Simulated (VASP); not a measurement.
Here is a VASP 6.6.1 calculation.

The input INCAR:

```
SYSTEM = BeCdO2
ALGO     = Normal         ! electronic algorithm
EDIFF    = 1E-7           ! SCF threshold, eV
EDIFFG   = -0.08          ! ionic threshold
ENCUT    = 600            ! plane-wave cutoff, eV
GGA      = PE             ! functional
GGA_COMPAT= .FALSE.      
IBRION   = 2              ! ionic algorithm
ISIF     = 3              ! what is computed and relaxed
ISMEAR   = 0              ! smearing method
LASPH    = .TRUE.         ! aspherical terms in the spheres
LCHARG   = .FALSE.        ! write CHGCAR
LREAL    = .FALSE.        ! projectors in reciprocal space
LWAVE    = .FALSE.        ! write WAVECAR
NELM     = 120            ! most SCF steps
NELMIN   = 4            
NSW      = 36             ! ionic steps
PREC     = Accurate       ! precision mode
SIGMA    = 0.15           ! smearing width, eV
```

The input KPOINTS:

```
k-points
0
G
  5 5 5
  0 0 0
```

The input POSCAR:

```
BeCdO2
1.0
    1.6500000000      0.9526279400      5.0000000000
   -1.6500000000      0.9526279400      5.0000000000
    0.0000000000     -1.9052558900      5.0000000000
Be Cd O
1 1 2
Direct
    0.0000000000      0.0000000000      0.0000000000
    0.5000000000      0.5000000000      0.5000000000
    0.1000000000      0.1000000000      0.1000000000
    0.9000000000      0.9000000000      0.9000000000
```

Potentials or basis: VASP PAW PBE potentials, release 64 (Be, Cd, O).

Run with:

```sh
$ cat potpaw_PBE.64/Be/POTCAR potpaw_PBE.64/Cd/POTCAR potpaw_PBE.64/O/POTCAR > POTCAR
$ mpirun -np 1 vasp_std > vasp.out
```

(1) What does it give for the relaxed cell?

(2) Predict the relaxed volume.

## Answers

(1) a = 5.604 Å, b = 5.604 Å, c = 5.604 Å, α = 36.88°, β = 36.88°, γ = 36.88°.

(2) 14.20 Å³/atom.

Caveat: the k points lie up to 0.42 Å⁻¹ apart in the final cell; the volume moved by over 15 % at a fixed basis, so the end points are rough.

The PBE cell relaxation behind this (4 atoms in its input) took 4 min on one MPI rank of Intel Xeon 8481C. The host was shared with other jobs, which can slow a run.
